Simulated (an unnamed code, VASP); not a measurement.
# Two plane-wave programs on MoS2

Contents of INCAR:

```
ALGO = Normal
EDIFF = 1E-6
ENCUT = 520
GGA = PE
ISIF = 2
ISMEAR = 0
IVDW = 12
LASPH = True
LCHARG = True
LELF = True
LREAL = False
LVHAR = True
LWAVE = False
NBANDS = 35
NELM = 60
PREC = Accurate
SIGMA = 0.05
```

Contents of KPOINTS:

```
k-points
0
Gamma
  12 12 4
```

File POSCAR:

```
MoS2
1.0
    3.2123000000      0.0000000000      0.0000000000
   -1.6061500000      2.7819334046      0.0000000000
    0.0000000000      0.0000000000     12.0957854159
Mo S
2 4
Direct
    0.6666666667      0.3333333333      0.2501439769
    0.3333333333      0.6666666667      0.7498560231
    0.3333333333      0.6666666667      0.3795985159
    0.6666666667      0.3333333333      0.8793132861
    0.3333333333      0.6666666667      0.1206867139
    0.6666666667      0.3333333333      0.6204014841
```

Input for the unnamed code:

```yaml
crystal:
  lattice:
    - [3.2123, 0.0, 0.0]
    - [-1.60615, 2.7819334046, 0.0]
    - [0.0, 0.0, 12.0957854159]
  atoms:
    - { symbol: Mo, position: [0.6666666667, 0.3333333333, 0.2501439769] }
    - { symbol: Mo, position: [0.3333333333, 0.6666666667, 0.7498560231] }
    - { symbol: S, position: [0.3333333333, 0.6666666667, 0.3795985159] }
    - { symbol: S, position: [0.6666666667, 0.3333333333, 0.8793132861] }
    - { symbol: S, position: [0.3333333333, 0.6666666667, 0.1206867139] }
    - { symbol: S, position: [0.6666666667, 0.3333333333, 0.6204014841] }
basis:
  ecutwfc: 420
kpoints:
  mp_grid: { grid: [12, 12, 4] }
hamiltonian:
  xc: pbe
  pseudopotentials: { kind: paw, paw: { folder: soft_1 } }
  dispersion: d3bj
scf:
  occupations: { method: gaussian, width: 0.05 }
output:
  forces: true
  stress: true
  eigenvalues: true
```

Alike in both runs: task single point; functional PBE; dispersion D3(BJ); k mesh 12 × 12 × 4; occupations gaussian, width 0.05 eV; no spin polarisation.

```csv
,VASP,unnamed code
version,VASP 6.6.1,unnamed code
potentials or method,"VASP PAW PBE potentials, release 64 (Mo_sv, S)","scalar-relativistic, plane waves, PAW"
plane-wave cutoff (eV),520,420
valence electrons in the cell,52,52
```

|  | VASP | unnamed code | unnamed code less VASP |
| --- | --- | --- | --- |
| gap on the k mesh at the Fermi level (eV) | 0.78 | 0.76 | -0.014 |
| least direct gap on the mesh (eV) | 1.53 | 1.52 | -0.003 |
| pressure (GPa) | -5.6 | -5.4 | +0.13 |
| traceless stress, the component that is largest in VASP (GPa) | 1.84 | 1.87 | +0.030 |
| rms of the force components (eV/Å) | 0.182 | 0.176 | -0.0052 |

Atom by atom the forces differ by 0.005 eV/Å (rms over components).

How long it took:

- unnamed code: 4 s of wall time on 4 threads of an Arm Neoverse V1, started by `dft run input.yaml --threads 4 --pin off --max-ram 8192MiB --backend cpu --events-out ev --progress --plain --runs-dir out`.

Each run was timed once on a host shared with other jobs, which can slow it. A run may also have computed things that aren't shown. The unnamed code was a development build. These times show the scale of the cost.
